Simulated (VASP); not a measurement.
A run of VASP 6.6.1 is set up as follows.

The input INCAR:

```
SYSTEM = SiCl5
ALGO = Normal
EDIFF = 1E-6
ENCUT = 500
GGA = PE
GGA_COMPAT = .False.
ISIF = 2
ISMEAR = 0
LASPH = .True.
LCHARG = .False.
LREAL = .False.
LWAVE = .False.
NBANDS = 28
NELM = 120
PREC = Accurate
SIGMA = 0.2
```

The input KPOINTS:

```
k-points
0
Gamma
  4 4 2
  0 0 0
```

Contents of POSCAR:

```
SiCl5
1.0
    4.6578057572      0.0000000000      0.0000000000
   -2.3289028786      4.0337781116      0.0000000000
    0.0000000000      0.0000000000      7.5499231834
Si Cl
1 5
Direct
    0.0000000000      0.0000000000      0.5000000000
    0.3333333333      0.6666666667      0.7110021529
    0.3333333333      0.6666666667      0.2889978471
    0.6666666667      0.3333333333      0.2889978471
    0.6666666667      0.3333333333      0.7110021529
    0.0000000000      0.0000000000      0.0000000000
```

Potentials or basis: VASP PAW PBE potentials, release 64 (Si, Cl).

Launch:

```sh
$ cat potpaw_PBE.64/Si/POTCAR potpaw_PBE.64/Cl/POTCAR > POTCAR
$ mpirun -np 1 vasp_std > vasp.out
```

Q: Estimate the band gap on the k mesh.

A: Zero (an odd number of electrons rules out a gap without spin polarisation).

Q: Predict the largest force.

A: 0.032 eV/Å.

Q: Predict the pressure.

A: -0.4 GPa.

Forces in eV/Å, atoms in the order of the input:
```
Si   0.000  0.000  0.000
Cl   0.000  0.000 -0.032
Cl   0.000  0.000  0.032
Cl   0.000  0.000  0.032
Cl   0.000  0.000 -0.032
Cl   0.000  0.000  0.000
```

Caveat: the k points lie up to 0.42 Å⁻¹ apart, too coarse for converged energies and pressures of a metal; an odd number of electrons without spin polarisation forces a metal; a magnetic or distorted state may lie lower.

Timing: the PBE single point behind this (6 atoms in its input) needed 43 s of wall time on one MPI rank of Intel Xeon 8481C. The host was shared with other jobs, which can slow a run.
